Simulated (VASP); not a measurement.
# Zn in VASP: single point with PBE

Aim: the single point of Zn with PBE.

Program: VASP 6.6.1. These are calculated values, not measurements. Logs are shortened: lines on timing, memory, paths and dates and some standing lists are left out, and cuts for length are marked.

**1. The cell of the first run**

The cell holds a sublattice, 1 atom: a = 7.047 Å, b = 7.047 Å, c = 7.047 Å, α = 33.29°, β = 33.29°, γ = 33.29°.

**2. Single point, PBE**

The input, INCAR:

```
ALGO = Normal
EDIFF = 1E-6
ENCUT = 400
GGA = PE
GGA_COMPAT = False
ISIF = 2
ISMEAR = 0
LASPH = True
LCHARG = False
LREAL = False
LWAVE = False
NBANDS = 12
NELM = 120
PREC = Accurate
SIGMA = 0.1
```

The input, KPOINTS:

```
k-points
0
Gamma
  9 9 9
```

The input, POSCAR:

```
Zn
1.0
    2.0183635720      1.1653027516      6.6503006090
   -2.0183635720      1.1653027516      6.6503006090
    0.0000000000     -2.3306055032      6.6503006090
Zn
1
Direct
    0.4991340000      0.4991340000      0.4991340000
```

Potentials or basis: VASP PAW PBE potentials, release 64 (Zn).

Command:

```bash
cat potpaw_PBE.64/Zn/POTCAR > POTCAR
mpirun -np 1 vasp_std > vasp.out
```

OUTCAR:

```text
EDIFF = 1E-6
   ENCUT = 400
   GGA = PE
   ISIF = 2
   ISMEAR = 0
   LASPH = True
   LREAL = False
   NELM = 120
   PREC = Accurate

 ion  position               nearest neighbor table
   1  0.499  0.499  0.499-

  LATTYP: Found a trigonal (rhomboedric) cell.
 ALAT       =     7.0468588890
 COS(alpha) =     0.8359268016

  Lattice vectors:

 A1 = (   2.0183635720,   1.1653027516,   6.6503006090)
 A2 = (  -2.0183635720,   1.1653027516,   6.6503006090)
 A3 = (   0.0000000000,  -2.3306055032,   6.6503006090)

Analysis of symmetry for initial positions (statically):
=====================================================================
 Subroutine PRICEL returns:
 Original cell was already a primitive cell.

 Routine SETGRP: Setting up the symmetry group for a
 trigonal (rhombohedral) supercell.

 Subroutine GETGRP returns: Found 12 space group operations
 (whereof  6 operations were pure point group operations)
 out of a pool of 12 trial point group operations.

The static configuration has the point symmetry C_3v.
 The point group associated with its full space group is D_3d.

Analysis of symmetry for dynamics (positions and initial velocities):
=====================================================================
 Subroutine PRICEL returns:
 Original cell was already a primitive cell.

 Routine SETGRP: Setting up the symmetry group for a
 trigonal (rhombohedral) supercell.

 Subroutine GETGRP returns: Found 12 space group operations
 (whereof  6 operations were pure point group operations)
 out of a pool of 12 trial point group operations.

The dynamic configuration has the point symmetry C_3v.
 The point group associated with its full space group is D_3d.

 Subroutine INISYM returns: Found 12 space group operations
 (whereof  6 operations are pure point group operations),
 and found     1 'primitive' translations

----------------------------------------------------------------------------------------

                                     Primitive cell

  volume of cell :      93.8492

  direct lattice vectors                    reciprocal lattice vectors
     2.018363572  1.165302752  6.650300609     0.247725438  0.143024348  0.050123048
    -2.018363572  1.165302752  6.650300609    -0.247725438  0.143024348  0.050123048
     0.000000000 -2.330605503  6.650300609     0.000000000 -0.286048697  0.050123048

  length of vectors
     7.046858889  7.046858889  7.046858889     0.290406916  0.290406916  0.290406916

  position of ions in fractional coordinates (direct lattice)
     0.499134000  0.499134000  0.499134000

[... 80 lines left out ...]
   NFREE  =      0    steps in history (QN), initial steepest desc. (CG)
   ISIF   =      2    stress and relaxation
   ISYM   =      2    0-nonsym 1-usesym 2-fastsym
   POTIM  = 0.5000    time-step for ionic-motion
   TEBEG  =    0.0;   TEEND  =   0.0 temperature during run
   PSTRESS=    0.0 pullay stress
   NELECT =      12.0000    total number of electrons
   NUPDOWN=      -1.0000    fix difference up-down
   EMIN   =  10.00;   EMAX   =-10.00  energy-range for DOS
   EFERMI =   0.00;   METHOD = LEGACY
   ISMEAR =     0;   SIGMA  =   0.10  broadening in eV -4-tet -1-fermi 0-gaus
   EFERMI_NEDOS =   21; number of points for ismear=-14 and -15
   IALGO  =     38    algorithm
   IMIX   =      4    mixing-type and parameters
     AMIX     =   0.40;   BMIX     =  1.00
     AMIX_MAG =   1.60;   BMIX_MAG =  1.00
  volume/ion in A,a.u.               =      93.85       633.33
  Fermi-wavevector in a.u.,A,eV,Ry     =   0.824755  1.558561  9.254968  0.680221
  Thomas-Fermi vector in A             =   1.936495
   LORBIT       =      0    0 simple, 1 ext, 2 COOP (PROOUT), +10 PAW based schemes
   GGA     = PE    functional components
   LHFCALC =     F    Hartree Fock is set to
   AEXX    =    0.0000 exact exchange contribution
   IVDW    =     0    specifies the selected vdW correction
   LEPSILON=     F    determine dielectric tensor
   LRPA    =     F    only Hartree local field effects (RPA)
 non-spin polarized calculation
 Gauss-broadening in eV      SIGMA  =   0.10
  energy-cutoff  :      400.00
  volume of cell :       93.85
 maximum number of plane-waves:      1731
 NGX is ok and might be reduce to    48
   NGX = 23   NGY = 23   NGZ = 23

 number of electron      12.0000000 magnetization

 Free energy of the ion-electron system (eV)
  ---------------------------------------------------
  ext. energy  EPLUGINS =         0.00000000
  ---------------------------------------------------
  free energy    TOTEN  =        -0.10641614 eV

  energy without entropy =       -0.10641614  energy(sigma->0) =       -0.10641614

 E-fermi :  -3.4658     XC(G=0):  -4.2072

 val. band max:       -3.9351748172   @ k =  -0.2222   0.4444   0.1111
 cond. band min:      -1.5324147929   @ k =   0.4444   0.4444   0.4444
 fundamental gap:      2.4027600243
 Fermi energy:        -3.4658249867

 k-point     1 :       0.0000    0.0000    0.0000
  band No.  band energies     occupation
      1      -9.0326      2.00000
      2      -9.0070      2.00000
      3      -9.0070      2.00000
      4      -8.9835      2.00000
      5      -8.9835      2.00000
      6      -6.1692      2.00000
      7      -0.7428      0.00000
      8       1.0184      0.00000
      9       4.4015      0.00000
     10       4.4015      0.00000
     11       7.3289      0.00000
     12       8.6750      0.00000
[... 331 lines left out ...]
 k-point    24 :       0.4444    0.4444    0.0000
  band No.  band energies     occupation
      1      -9.0366      2.00000
      2      -9.0158      2.00000
      3      -8.9905      2.00000
      4      -8.9822      2.00000
      5      -8.9528      2.00000
      6      -4.3870      2.00000
      7      -1.3630      0.00000
      8       0.6443      0.00000
      9       2.7715      0.00000
     10       2.9008      0.00000
     11       4.8961      0.00000
     12       5.3981      0.00000

 [... further k-points ...]
[... 5 lines left out ...]
  --------------------------------------------------------------------------------------
  -------------------------------------------------------------------------------------
  Total       -0.3272565     -0.3272565     -0.0655813      0.0000000      0.0000000      0.0000000
  in kB       -5.5868645     -5.5868645     -1.1195921      0.0000000      0.0000000      0.0000000
  external PRESSURE =      -4.0977737 kB  Pullay stress =       0.0000000 kB

 VOLUME and BASIS-vectors are now :
 -----------------------------------------------------------------------------
  energy-cutoff  :      400.00
  volume of cell :       93.85
      direct lattice vectors                 reciprocal lattice vectors
     2.018363572  1.165302752  6.650300609     0.247725438  0.143024348  0.050123048
    -2.018363572  1.165302752  6.650300609    -0.247725438  0.143024348  0.050123048
     0.000000000 -2.330605503  6.650300609     0.000000000 -0.286048697  0.050123048

 POSITION                                       TOTAL-FORCE (eV/Angst)
 -----------------------------------------------------------------------------------
      0.00000      0.00000      9.95817         0.000000      0.000000     -0.000000
 -----------------------------------------------------------------------------------
    total drift:                               -0.000000     -0.000000      0.000098

  FREE ENERGIE OF THE ION-ELECTRON SYSTEM (eV)
  ---------------------------------------------------
  free  energy   TOTEN  =        -0.1064161352 eV

  energy  without entropy=       -0.1064161352  energy(sigma->0) =       -0.10641614
```

OSZICAR:

```text
N       E                     dE             d eps       ncg     rms          rms(c)
DAV:   1     0.398294894465E+02    0.39829E+02   -0.44989E+03  2040   0.700E+02
DAV:   2     0.148594511704E+01   -0.38344E+02   -0.37676E+02  2196   0.167E+02
DAV:   3    -0.968321906735E-01   -0.15828E+01   -0.15813E+01  2420   0.364E+01
DAV:   4    -0.105811003409E+00   -0.89788E-02   -0.89785E-02  2208   0.313E+00
DAV:   5    -0.105859523285E+00   -0.48520E-04   -0.48520E-04  2432   0.186E-01    0.143E-01
DAV:   6    -0.106065244768E+00   -0.20572E-03   -0.10927E-03  2316   0.379E-01    0.117E-01
DAV:   7    -0.106315256525E+00   -0.25001E-03   -0.29785E-04  2244   0.153E-01    0.342E-02
DAV:   8    -0.106406397575E+00   -0.91141E-04   -0.11928E-04  2216   0.733E-02    0.161E-02
DAV:   9    -0.106419095045E+00   -0.12697E-04   -0.44895E-05  2084   0.346E-02    0.467E-03
DAV:  10    -0.106416992352E+00    0.21027E-05   -0.23633E-06  2212   0.134E-02    0.188E-03
DAV:  11    -0.106416135153E+00    0.85720E-06   -0.88892E-07  2128   0.936E-03
   1 F= -.10641614E+00 E0= -.10641614E+00  d E =-.377480E-12
```

It took 51 s on 1 thread of Intel Xeon 6975P-C (Granite Rapids), shared host; peak memory 0.32 GiB.

Results:

| Quantity | Value |
| --- | --- |
| Free energy | -0.1064 eV |
| Pressure | -0.4 GPa |
| Band gap on the k mesh | 2.40 eV (least direct gap 2.74 eV) |
